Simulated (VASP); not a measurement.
# CoSi2 (Fm-3m) in VASP: single point with r2SCAN

Aim: the single point of CoSi2 with r2SCAN.

All numbers are computed with VASP 6.6.1; they aren't measurements. Logs are shortened: lines on timing, memory, paths and dates and some standing lists are left out, and cuts for length are marked.

## (1) The cell of the first run

The structure is cubic, space group Fm-3m (No. 225). Conventional cell: a = 5.360 Å, b = 5.360 Å, c = 5.360 Å, α = 90.00°, β = 90.00°, γ = 90.00°. Within 3.1 Å of Co (site symmetry m-3m) lie 8 Si at 2.32 Å. Si (site symmetry -43m) has 4 Co at 2.32 Å and 6 Si at 2.68 Å within 3.1 Å.

## (2) Single point, r2SCAN

POSCAR

```
CoSi2
1.0
    5.3602887410      0.0000000000      0.0000000000
    0.0000000000      5.3602887410      0.0000000000
    0.0000000000      0.0000000000      5.3602887410
Co Si
4 8
Direct
    0.0000000000      0.0000000000      0.0000000000
    0.0000000000      0.5000000000      0.5000000000
    0.5000000000      0.0000000000      0.5000000000
    0.5000000000      0.5000000000      0.0000000000
    0.2500000000      0.2500000000      0.7500000000
    0.2500000000      0.7500000000      0.2500000000
    0.7500000000      0.2500000000      0.2500000000
    0.7500000000      0.7500000000      0.7500000000
    0.2500000000      0.2500000000      0.2500000000
    0.2500000000      0.7500000000      0.7500000000
    0.7500000000      0.2500000000      0.7500000000
    0.7500000000      0.7500000000      0.2500000000
```

INCAR.step1

```
  PREC = Accurate
  ENCUT = 660
  ISMEAR = 1
  SIGMA = 0.1
  LREAL = False
  LASPH = True
  NELM = 120
  NBANDS = 46
  GGA = PE
  ALGO = Normal
  EDIFF = 1E-5
  LWAVE = True
  LCHARG = False
  GGA_COMPAT = False
```

INCAR.step2

```
  PREC = Accurate
  ENCUT = 660
  EDIFF = 1E-6
  ISMEAR = 1
  SIGMA = 0.1
  LREAL = False
  LASPH = True
  NELM = 120
  ALGO = Normal
  ISIF = 2
  LWAVE = False
  LCHARG = False
  METAGGA = R2SCAN
  LMIXTAU = True
  NBANDS = 46
  ISTART = 1
  GGA_COMPAT = False
```

KPOINTS

```
regular mesh
0
Gamma
  3 3 3
```

Potentials or basis: VASP PAW PBE potentials, release 64 (Co, Si).

Run with:

```console
$ cat potpaw_PBE.64/Co/POTCAR potpaw_PBE.64/Si/POTCAR > POTCAR
$ cp INCAR.step1 INCAR
$ mpirun -np 1 vasp_std > vasp.out
$ cp INCAR.step2 INCAR
$ mpirun -np 1 vasp_std > vasp.out
```

OUTCAR:

```text
PREC = Accurate
   ENCUT = 660
   EDIFF = 1E-6
   ISMEAR = 1
   LREAL = False
   LASPH = True
   NELM = 120
   ISIF = 2
   METAGGA = R2SCAN
   ISTART = 1

 ion  position               nearest neighbor table
   1  0.000  0.000  0.000-   5 2.32   6 2.32   7 2.32   8 2.32   9 2.32  10 2.32  11 2.32  12 2.32

   2  0.000  0.500  0.500-   5 2.32   6 2.32   7 2.32   8 2.32   9 2.32  10 2.32  11 2.32  12 2.32

   3  0.500  0.000  0.500-   5 2.32   6 2.32   7 2.32   8 2.32   9 2.32  10 2.32  11 2.32  12 2.32

   4  0.500  0.500  0.000-   5 2.32   6 2.32   7 2.32   8 2.32   9 2.32  10 2.32  11 2.32  12 2.32

   5  0.250  0.250  0.750-   1 2.32   2 2.32   3 2.32   4 2.32   9 2.68  10 2.68  11 2.68   9 2.68
                            10 2.68  11 2.68
   6  0.250  0.750  0.250-   1 2.32   2 2.32   3 2.32   4 2.32   9 2.68  10 2.68  12 2.68  10 2.68
                             9 2.68  12 2.68
   7  0.750  0.250  0.250-   1 2.32   2 2.32   3 2.32   4 2.32   9 2.68  11 2.68  12 2.68  11 2.68
                            12 2.68   9 2.68
   8  0.750  0.750  0.750-   1 2.32   2 2.32   3 2.32   4 2.32  10 2.68  11 2.68  12 2.68  12 2.68
                            11 2.68  10 2.68
   9  0.250  0.250  0.250-   1 2.32   2 2.32   3 2.32   4 2.32   5 2.68   6 2.68   7 2.68   5 2.68
                             6 2.68   7 2.68
  10  0.250  0.750  0.750-   1 2.32   2 2.32   3 2.32   4 2.32   5 2.68   6 2.68   8 2.68   6 2.68
                             5 2.68   8 2.68
  11  0.750  0.250  0.750-   1 2.32   2 2.32   3 2.32   4 2.32   5 2.68   7 2.68   8 2.68   7 2.68
                             8 2.68   5 2.68
  12  0.750  0.750  0.250-   1 2.32   2 2.32   3 2.32   4 2.32   6 2.68   7 2.68   8 2.68   8 2.68
                             7 2.68   6 2.68

  LATTYP: Found a simple cubic cell.
 ALAT       =     5.3602887410

  Lattice vectors:

 A1 = (   5.3602887410,   0.0000000000,   0.0000000000)
 A2 = (   0.0000000000,   5.3602887410,   0.0000000000)
 A3 = (   0.0000000000,   0.0000000000,   5.3602887410)

Analysis of symmetry for initial positions (statically):
=====================================================================
 Subroutine PRICEL returns following result:

  LATTYP: Found a face centered cubic cell.
 ALAT       =     5.3602887410

  Lattice vectors:

 A1 = (   2.6801443705,  -2.6801443705,   0.0000000000)
 A2 = (   2.6801443705,   0.0000000000,   2.6801443705)
 A3 = (   0.0000000000,  -2.6801443705,   2.6801443705)

   4 primitive cells build up your supercell.

 Routine SETGRP: Setting up the symmetry group for a
 simple cubic supercell.

 Subroutine GETGRP returns: Found 48 space group operations
 (whereof 48 operations were pure point group operations)
 out of a pool of 48 trial point group operations.

The static configuration has the point symmetry O_h .

Analysis of symmetry for dynamics (positions and initial velocities):
=====================================================================
 Subroutine PRICEL returns following result:

  LATTYP: Found a face centered cubic cell.
 ALAT       =     5.3602887410

  Lattice vectors:

 A1 = (   2.6801443705,  -2.6801443705,   0.0000000000)
 A2 = (   2.6801443705,   0.0000000000,   2.6801443705)
 A3 = (   0.0000000000,  -2.6801443705,   2.6801443705)

   4 primitive cells build up your supercell.

 Routine SETGRP: Setting up the symmetry group for a
 simple cubic supercell.

 Subroutine GETGRP returns: Found 48 space group operations
 (whereof 48 operations were pure point group operations)
 out of a pool of 48 trial point group operations.

The dynamic configuration has the point symmetry O_h .

 Subroutine INISYM returns: Found 48 space group operations
 (whereof 48 operations are pure point group operations),
 and found     4 'primitive' translations

----------------------------------------------------------------------------------------

                                     Primitive cell

  volume of cell :      38.5039

  direct lattice vectors                    reciprocal lattice vectors
     2.680144370 -2.680144370  0.000000000     0.186557114 -0.186557114 -0.186557114
     2.680144370  0.000000000  2.680144370     0.186557114  0.186557114  0.186557114
     0.000000000 -2.680144370  2.680144370    -0.186557114 -0.186557114  0.186557114

  length of vectors
     3.790296518  3.790296518  3.790296518     0.323126401  0.323126401  0.323126401

  position of ions in fractional coordinates (direct lattice)
     0.000000000  0.000000000  0.000000000
     0.250000000  0.250000000  0.250000000
     0.750000000  0.750000000  0.750000000

  ion indices of the primitive-cell ions
   primitive index   ion index
                 1           1
                 2           5
                 3           9

----------------------------------------------------------------------------------------

 KPOINTS: regular mesh

Automatic generation of k-mesh.
 Grid dimensions read from file:
 generate k-points for:    3    3    3

 Generating k-lattice:

  Cartesian coordinates                     Fractional coordinates (reciprocal lattice)
     0.062185705  0.000000000  0.000000000     0.333333333  0.000000000  0.000000000
     0.000000000  0.062185705  0.000000000     0.000000000  0.333333333  0.000000000
     0.000000000  0.000000000  0.062185705     0.000000000  0.000000000  0.333333333

  Length of vectors
     0.062185705  0.062185705  0.062185705

  Shift w.r.t. Gamma in fractional coordinates (k-lattice)
     0.000000000  0.000000000  0.000000000

 Subroutine IBZKPT returns following result:
 ===========================================

 Found      4 irreducible k-points:

 Following reciprocal coordinates:
            Coordinates               Weight
  0.000000  0.000000  0.000000      1.000000
  0.333333  0.000000  0.000000      6.000000
  0.333333  0.333333  0.000000     12.000000
  0.333333  0.333333  0.333333      8.000000
   k-points           NKPTS =      4   k-points in BZ     NKDIM =      4   number of bands    NBANDS=     46
   number of dos      NEDOS =    301   number of ions     NIONS =     12
   total plane-waves  NPLWV = 110592
   dimension x,y,z NGX =    48 NGY =   48 NGZ =   48
   dimension x,y,z NGXF=    96 NGYF=   96 NGZF=   96
   ions per type =               4   8
   NGX,Y,Z   is equivalent  to a cutoff of  14.89, 14.89, 14.89 a.u.
   NGXF,Y,Z  is equivalent  to a cutoff of  29.77, 29.77, 29.77 a.u.
 SYSTEM =  unknown system
   PREC   = accura    normal or accurate (medium, high low for compatibility)
   ISTART =      1    job   : 0-new  1-cont  2-samecut
   ICHARG =      0    charge: 1-file 2-atom 10-const
   ISPIN  =      1    spin polarized calculation?
   LNONCOLLINEAR =      F non collinear calculations
   LSORBIT =      F    spin-orbit coupling
   LASPH  =      T    aspherical Exc in radial PAW
   ENCUT  =  660.0 eV  48.51 Ry    6.96 a.u.  11.23 11.23 11.23*2*pi/ulx,y,z
   NELM   =    120;   NELMIN=  2; NELMDL=  0     # of ELM steps
   EDIFF  = 0.1E-05   stopping-criterion for ELM
   LREAL  =      F    real-space projection
   EDIFFG = 0.1E-04   stopping-criterion for IOM
   NSW    =      0    number of steps for IOM
   IBRION =     -1    ionic relax: 0-MD 1-quasi-New 2-CG
   NFREE  =      0    steps in history (QN), initial steepest desc. (CG)
   ISIF   =      2    stress and relaxation
   ISYM   =      2    0-nonsym 1-usesym 2-fastsym
   POTIM  = 0.5000    time-step for ionic-motion
   TEBEG  =    0.0;   TEEND  =   0.0 temperature during run
   PSTRESS=    0.0 pullay stress
   NELECT =      68.0000    total number of electrons
   NUPDOWN=      -1.0000    fix difference up-down
   EMIN   =  10.00;   EMAX   =-10.00  energy-range for DOS
   EFERMI =   0.00;   METHOD = LEGACY
   ISMEAR =     1;   SIGMA  =   0.10  broadening in eV -4-tet -1-fermi 0-gaus
   EFERMI_NEDOS =   21; number of points for ismear=-14 and -15
   IALGO  =     38    algorithm
   IMIX   =      4    mixing-type and parameters
     AMIX     =   0.40;   BMIX     =  1.00
     AMIX_MAG =   1.60;   BMIX_MAG =  1.00
  volume/ion in A,a.u.               =      12.83        86.61
  Fermi-wavevector in a.u.,A,eV,Ry     =   1.246588  2.355710 21.143205  1.553982
  Thomas-Fermi vector in A             =   2.380759
   LORBIT       =      0    0 simple, 1 ext, 2 COOP (PROOUT), +10 PAW based schemes
   METAGGA = R2SCAN    functional components
   LHFCALC =     F    Hartree Fock is set to
   AEXX    =    0.0000 exact exchange contribution
   IVDW    =     0    specifies the selected vdW correction
   LEPSILON=     F    determine dielectric tensor
   LRPA    =     F    only Hartree local field effects (RPA)
 non-spin polarized calculation
 Methfessel and Paxton  Order N= 1 SIGMA  =   0.10
  energy-cutoff  :      660.00
  volume of cell :      154.02
 maximum number of plane-waves:      6031
 NGX is ok and might be reduce to    48

 number of electron      67.9999979 magnetization

 Free energy of the ion-electron system (eV)
  ---------------------------------------------------
  ext. energy  EPLUGINS =         0.00000000
  ---------------------------------------------------
  free energy    TOTEN  =      -128.19158732 eV

  energy without entropy =     -128.18636824  energy(sigma->0) =     -128.18984763

 E-fermi :   9.8354     XC(G=0): -12.5296

 val. band max:        9.8303532418   @ k =   0.3333   0.3333   0.0000
 cond. band min:      10.4404327530   @ k =   0.3333   0.3333   0.3333
 fundamental gap:      0.6100795111
 Fermi energy:         9.8353786428

 k-point     1 :       0.0000    0.0000    0.0000
  band No.  band energies     occupation
      1      -3.8029      2.00000
      2       0.5010      2.00000
      3       0.5010      2.00000
      4       0.5010      2.00000
      5       2.4099      2.00000
      6       2.4099      2.00000
[... 38 lines left out ...]
     45      13.6125      0.00000
     46      13.6125      0.00000
[... 106 lines left out ...]
      6       1.1368      2.00000
[... 38 lines left out ...]
     45      14.5733      0.00000
     46      14.7745      0.00000

------------------------ aborting loop because EDIFF is reached ----------------------------------------

  FORCE on cell =-STRESS in cart. coord.  units (eV):
  Direction    XX          YY          ZZ          XY          YZ          ZX
  --------------------------------------------------------------------------------------
  -------------------------------------------------------------------------------------
  Total       -4.6386650     -4.6386650     -4.6386650     -0.0000000     -0.0000000     -0.0000000
  in kB      -48.2546356    -48.2546356    -48.2546356     -0.0000000     -0.0000000     -0.0000000
  external PRESSURE =     -48.2546356 kB  Pullay stress =       0.0000000 kB

 VOLUME and BASIS-vectors are now :
 -----------------------------------------------------------------------------
  energy-cutoff  :      660.00
  volume of cell :      154.02
      direct lattice vectors                 reciprocal lattice vectors
     5.360288741  0.000000000  0.000000000     0.186557114  0.000000000  0.000000000
     0.000000000  5.360288741  0.000000000     0.000000000  0.186557114  0.000000000
     0.000000000  0.000000000  5.360288741     0.000000000  0.000000000  0.186557114

 POSITION                                       TOTAL-FORCE (eV/Angst)
 -----------------------------------------------------------------------------------
      0.00000      0.00000      0.00000        -0.000000     -0.000000     -0.000000
      0.00000      2.68014      2.68014         0.000000     -0.000000     -0.000000
      2.68014      0.00000      2.68014        -0.000000     -0.000000     -0.000000
      2.68014      2.68014      0.00000         0.000000     -0.000000      0.000000
      1.34007      1.34007      4.02022        -0.000000      0.000000      0.000000
      1.34007      4.02022      1.34007        -0.000000     -0.000000      0.000000
      4.02022      1.34007      1.34007        -0.000000      0.000000      0.000000
      4.02022      4.02022      4.02022        -0.000000     -0.000000      0.000000
      1.34007      1.34007      1.34007         0.000000     -0.000000      0.000000
      1.34007      4.02022      4.02022         0.000000      0.000000      0.000000
      4.02022      1.34007      4.02022         0.000000     -0.000000      0.000000
      4.02022      4.02022      1.34007         0.000000      0.000000      0.000000
 -----------------------------------------------------------------------------------
    total drift:                                0.000000      0.000000     -0.000000

  FREE ENERGIE OF THE ION-ELECTRON SYSTEM (eV)
  ---------------------------------------------------
  free  energy   TOTEN  =      -128.1915873220 eV

  energy  without entropy=     -128.1863682442  energy(sigma->0) =     -128.18984763
```

It took 3.8 min on 1 thread of Intel Xeon 8481C, shared host; peak memory 0.37 GiB.

What came out:

| Quantity | Value |
| --- | --- |
| Free energy | -128.1916 eV |
| Pressure | -4.8 GPa |
| Band gap on the k mesh | zero (bands 34 and 35 overlap by 1.35 eV) |

Caveat: the k points lie up to 0.39 Å⁻¹ apart, too coarse for converged energies and pressures of a metal; the PAW data sets were made with another functional, which shifts forces and pressure a little.

The gap in the log of VASP goes by the Fermi energy; the results here count the filled bands.